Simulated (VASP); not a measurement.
A run of VASP 6.6.1 is set up as follows.

File POSCAR:

```
HBr
1.0
    5.2515679809      0.0000000000      0.0000000000
    0.0000000000      5.3570476169      0.0000000000
    0.0000000000      0.0000000000      6.1151063589
H Br
4 4
Direct
    0.4399240041      0.4439800824      0.7499621011
    0.9399240041      0.0560199176      0.2500378989
    0.0600759959      0.5560199176      0.2499621011
    0.5600759959      0.9439800824      0.7500378989
    0.7563851570      0.7532400996      0.7500586575
    0.2436148430      0.2532400996      0.7499413425
    0.2563851570      0.7467599004      0.2499413425
    0.7436148430      0.2467599004      0.2500586575
```

INCAR.step1

```
PREC = Accurate
ENCUT = 520
ISMEAR = -1
SIGMA = 0.03
LREAL = False
LASPH = True
NELM = 80
NBANDS = 26
GGA = PE
ALGO = Normal
EDIFF = 1E-4
LWAVE = True
LCHARG = False
```

File INCAR.step2:

```
PREC = Accurate
ENCUT = 520
EDIFF = 1E-6
ISMEAR = -1
SIGMA = 0.03
LREAL = False
LASPH = True
NELM = 80
ALGO = Normal
ISIF = 2
LWAVE = False
LCHARG = False
METAGGA = R2SCAN
LMIXTAU = True
LUSE_VDW = True
IVDW_NL = 2
BPARAM = 11.95
CPARAM = 0.0093
NBANDS = 26
ISTART = 1
```

Contents of KPOINTS:

```
Automatic mesh
0
Gamma
  6 6 6
```

Potentials or basis: VASP PAW PBE potentials, release 64 (H, Br).

Command:

```sh
$ cat potpaw_PBE.64/H/POTCAR potpaw_PBE.64/Br/POTCAR > POTCAR
$ cp INCAR.step1 INCAR
$ mpirun -np 1 vasp_std > vasp.out
$ cp INCAR.step2 INCAR
$ mpirun -np 1 vasp_std > vasp.out
```

**Question.** What does it give for the band gap on the k mesh?

**Answer.** 5.15 eV.

**Question.** Estimate the pressure.

**Answer.** 0.0 GPa.

Forces on the atoms (eV/Å):
```
H    0.021  0.020  0.000
H    0.021 -0.020  0.000
H   -0.021 -0.020  0.000
H   -0.021  0.020  0.000
Br   0.018 -0.020  0.000
Br  -0.018 -0.020  0.000
Br   0.018  0.020  0.000
Br  -0.018  0.020  0.000
```

Caveat: the PAW data sets were made with another functional, which shifts forces and pressure a little. A k mesh can miss the band edges.

Run time: the VASP run behind this (8 atoms in its input) took 6.2 min (wall time) on one MPI rank of Intel Xeon 6975P-C (Granite Rapids). The host was shared with other jobs.
